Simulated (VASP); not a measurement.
Here is a VASP 6.6.1 calculation.

The input INCAR:

```
SYSTEM = Y
PREC = Accurate
ENCUT = 520
EDIFF = 1E-7
ISMEAR = 1
SIGMA = 1.0
LREAL = .FALSE.
LASPH = .TRUE.
NELM = 60
ALGO = Normal
ISIF = 2
LWAVE = .FALSE.
LCHARG = .TRUE.
LELF = .TRUE.
LVHAR = .TRUE.
NBANDS = 18
```

Contents of KPOINTS:

```
Automatic mesh
0
G
  10 10 6
  0 0 0
```

File POSCAR:

```
Y
1.0
    3.5392700426      0.0000000000      0.0000000000
   -1.7696350213      3.0650977678      0.0000000000
    0.0000000000      0.0000000000      5.5248319794
Y
2
Direct
    0.3333333333      0.6666666667      0.2500000000
    0.6666666667      0.3333333333      0.7500000000
```

Potentials or basis: VASP PAW LDA potentials, release 64 (Y_sv).

Command:

```console
$ cat potpaw_LDA.64/Y_sv/POTCAR > POTCAR
$ mpirun -np 1 vasp_std > vasp.out
```

(1) Predict the band gap on the k mesh.

(2) Estimate the pressure.

Answers

(1) zero (bands 11 and 12 overlap by 1.76 eV).

(2) -0.2 GPa.

Caveat: so wide a smearing shifts energies and pressures.

The LDA single point behind this (2 atoms in its input) needed 24 s on one MPI rank of Intel Xeon 8481C. The host was shared with other jobs.
